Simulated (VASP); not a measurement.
Input of a VASP 6.6.1 run:

INCAR

```
PREC = Accurate
ENCUT = 500
EDIFF = 1E-6
ISMEAR = 0
SIGMA = 0.2
LREAL = False
LASPH = True
NELM = 120
ALGO = Normal
ISIF = 2
LWAVE = False
LCHARG = False
GGA = PE
NBANDS = 22
GGA_COMPAT = False
```

File KPOINTS:

```
regular mesh
0
Gamma
  4 4 4
```

The input POSCAR:

```
Sb3Se2
1.0
   -1.8706894223      4.1564932224      4.3699769795
    1.8706894223     -4.1564932224      4.3699769795
    1.8706894223      4.1564932224     -4.3699769795
Sb Se
3 2
Direct
    0.0000000000      0.0000000000      0.0000000000
    0.6739588083      0.5000000000      0.1739588083
    0.3260411917      0.5000000000      0.8260411917
    0.7382287281      0.2382287281      0.5000000000
    0.2617712719      0.7617712719      0.5000000000
```

Potentials or basis: VASP PAW PBE potentials, release 64 (Sb, Se).

Run with:

```console
$ cat potpaw_PBE.64/Sb/POTCAR potpaw_PBE.64/Se/POTCAR > POTCAR
$ mpirun -np 1 vasp_std > vasp.out
```

Task: Predict the pressure.

Result: -0.1 GPa.

Task: Predict the largest force.

Result: 0.013 eV/Å.

Stress tensor (GPa, compression positive):
```
-0.03  0.00  0.00
 0.00 -0.04  0.00
 0.00  0.00 -0.12
```

Caveat: the k points lie up to 0.46 Å⁻¹ apart, too coarse for converged energies and pressures of a metal; an odd number of electrons without spin polarisation forces a metal; a magnetic or distorted state may lie lower.

Time and hardware: the PBE single point behind this (5 atoms in its input) needed 1.7 min of wall time on one MPI rank of Intel Xeon (Emerald Rapids). The host was shared with other jobs, which can slow a run.
